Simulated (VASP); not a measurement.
A run of VASP 6.6.1 is set up as follows.

INCAR

```
SYSTEM = Si16SF6
ALGO = Normal
DIPOL = 0.5 0.5 0.471
EDIFF = 1E-6
ENCUT = 910
GGA = PE
GGA_COMPAT = .FALSE.
IDIPOL = 3
ISIF = 2
ISMEAR = 0
IVDW = 12
LASPH = .TRUE.
LCHARG = .TRUE.
LDIPOL = .TRUE.
LELF = .TRUE.
LREAL = Auto
LVACPOTAV = .TRUE.
LVHAR = .TRUE.
LWAVE = .FALSE.
NBANDS = 73
NELM = 120
NELMDL = -8
PREC = Accurate
SIGMA = 0.05
```

Contents of KPOINTS:

```
k-points
0
G
  2 3 1
  0 0 0
```

File POSCAR:

```
Si16SF6
1.0
    7.6671877233      0.0000000000      0.0000000000
    0.0000000000      5.4215204318      0.0000000000
    0.0000000000      0.0000000000     26.9103907925
Si S F
16 1 6
Direct
    0.2500000000      0.0000000000      0.2972829366
    0.7500000000      0.0000000000      0.2972829366
    0.5000000000      0.2500000000      0.2972829366
    0.0000000000      0.2500000000      0.2972829366
    0.5000000000      0.5000000000      0.3685118141
    0.0000000000      0.5000000000      0.3685118141
    0.7500000000      0.7500000000      0.3685118141
    0.2500000000      0.7500000000      0.3685118141
    0.7326801642      0.0131930742      0.4382432486
    0.2673207082      0.0132365795      0.4382395294
   -0.0000275188      0.2072835880      0.4356255607
    0.4999961939      0.2930151860      0.4444243561
    0.0000706113      0.5399842300      0.4866475846
    0.5001079665      0.4507233520      0.5269432259
    0.2734272280      0.7036464848      0.4961170182
    0.7267957973      0.7037854201      0.4961551744
   -0.0038416991      1.0760166263      0.6302215436
   -0.0129411621      1.0241686226      0.6884909721
    0.0052161459      1.1279061549      0.5714856646
    0.1664319081      1.2410825252      0.6380824069
   -0.1742455526      0.9105998623      0.6219429659
   -0.1237234108      1.3146029549      0.6370601984
    0.1160723152      0.8370999208      0.6229443895
```

Potentials or basis: VASP PAW PBE potentials, release 64 (Si, S, F_h).

Launch:

```sh
$ cat potpaw_PBE.64/Si/POTCAR potpaw_PBE.64/S/POTCAR potpaw_PBE.64/F_h/POTCAR > POTCAR
$ mpirun -np 1 vasp_std > vasp.out
```

What does it give for the band gap on the k mesh?

0.07 eV (least direct gap 0.15 eV).

Estimate the dispersion energy per atom.

-0.205 eV.

Estimate the largest force.

0.651 eV/Å.

Forces in eV/Å, atoms in the order of the input:
```
Si   0.032  0.483  0.175
Si  -0.032  0.483  0.176
Si   0.000 -0.386  0.225
Si   0.000 -0.644  0.094
Si   0.000  0.333 -0.292
Si   0.000  0.118  0.077
Si  -0.283 -0.195 -0.218
Si   0.284 -0.195 -0.218
Si   0.004 -0.001 -0.001
Si  -0.005 -0.002 -0.002
Si   0.002 -0.002  0.005
Si   0.000 -0.005 -0.003
Si   0.001  0.002 -0.004
Si  -0.001  0.005 -0.007
Si  -0.002  0.002 -0.001
Si  -0.003  0.001  0.000
S   -0.004 -0.001 -0.004
F    0.003  0.028 -0.134
F   -0.005 -0.018  0.119
F   -0.106 -0.076 -0.015
F    0.107  0.075  0.018
F    0.081 -0.111 -0.009
F   -0.074  0.105  0.018
```

The PBE+D3(BJ) single point behind this (23 atoms in its input) took 60 min on one MPI rank of Intel Xeon Platinum 8488C (Sapphire Rapids). The host was shared with other jobs.
